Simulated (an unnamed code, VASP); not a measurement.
TiAl: VASP beside the unnamed code

The input POSCAR:

```
TiAl
1.0
    2.8285106954      0.0000000000      0.0000000000
   -1.4142553477      2.4495621171      0.0000000000
    0.0000000000      0.0000000000      4.6148579117
Ti Al
1 1
Direct
    0.0000000000      0.0000000000      0.0000000000
    0.3333333333      0.6666666667      0.5000000000
```

Contents of INCAR.step1:

```
SYSTEM = TiAl
PREC     = Accurate       ! precision mode
ENCUT    = 520            ! plane-wave cutoff, eV
EDIFF    = 1E-5           ! SCF threshold, eV
ISMEAR   = -1             ! smearing method
SIGMA    = 0.05           ! smearing width, eV
LREAL    = .FALSE.        ! projectors in reciprocal space
LASPH    = .TRUE.         ! aspherical terms in the spheres
NELM     = 60             ! most SCF steps
ALGO     = Normal         ! electronic algorithm
ISIF     = 2              ! what is computed and relaxed
LWAVE    = .TRUE.         ! write WAVECAR
LCHARG   = .FALSE.        ! write CHGCAR
NBANDS   = 14             ! bands
GGA      = PE             ! functional
```

Contents of INCAR.step2:

```
SYSTEM = TiAl
PREC     = Accurate       ! precision mode
ENCUT    = 520            ! plane-wave cutoff, eV
EDIFF    = 1E-6           ! SCF threshold, eV
ISMEAR   = -1             ! smearing method
SIGMA    = 0.05           ! smearing width, eV
LREAL    = .FALSE.        ! projectors in reciprocal space
LASPH    = .TRUE.         ! aspherical terms in the spheres
NELM     = 60             ! most SCF steps
ALGO     = Normal         ! electronic algorithm
ISIF     = 2              ! what is computed and relaxed
LWAVE    = .FALSE.        ! write WAVECAR
LCHARG   = .FALSE.        ! write CHGCAR
GGA      = PE             ! functional
LHFCALC  = .TRUE.         ! exact exchange
AEXX     = 0.25           ! exact-exchange fraction
PRECFOCK = Normal       
NBANDS   = 14             ! bands
ISTART   = 1
```

File KPOINTS:

```
regular mesh
0
G
  6 6 4
  0 0 0
```

File input.yaml:

```yaml
crystal:
  lattice:
    - [2.8285106954, 0.0, 0.0]
    - [-1.4142553477, 2.4495621171, 0.0]
    - [0.0, 0.0, 4.6148579117]
  atoms:
    - { symbol: Ti, position: [0.0, 0.0, 0.0] }
    - { symbol: Al, position: [0.3333333333, 0.6666666667, 0.5] }
hamiltonian:
  xc: pbe0
  pseudopotentials: { kind: paw }
kpoints:
  mp_grid: { grid: [6, 6, 4] }
scf:
  occupations: { method: fermi_dirac, width: 0.05 }
output:
  forces: true
  stress: true
  eigenvalues: true
```

Alike in both runs: task single point; functional PBE0; k mesh 6 × 6 × 4; occupations fermi-dirac, width 0.05 eV; no spin polarisation.

|  | VASP | unnamed code |
| --- | --- | --- |
| version | VASP 6.6.1 | unnamed code |
| potentials or method | VASP PAW PBE potentials, release 64 (Ti_sv, Al) | unnamed-code PAW |
| plane-wave cutoff (eV) | 520 | 420 |
| valence electrons in the cell | 15 | 15 |

```tsv
	VASP	unnamed code	unnamed code less VASP
gap on the k mesh at the Fermi level (eV)	none	none	-
pressure (GPa)	2.9	3.3	+0.42
traceless stress, the component that is largest in VASP (GPa)	-0.85	-0.86	-0.003
```

A gap of «none» marks a metal or a gap that the smearing closes.

The k mesh is coarse, so the values compare programs but aren't converged.

How long it took:

|  | VASP | unnamed code |
| --- | --- | --- |
| wall time | not given | 11 s |
| run on | 1 core | 2 threads |
| processor | Intel Xeon Platinum 8124M (Skylake/Cascade Lake) | AMD EPYC 7R13 (Zen 3) |
| GPUs | none | 1 NVIDIA H100 GPU |
| launch command | `mpirun -np 1 vasp_std > vasp.out` | not recorded |

Each time is that of a single run on a shared host, so it is rough. A time includes anything else that the run computed. The unnamed code was a development build. These times show the scale of the cost.
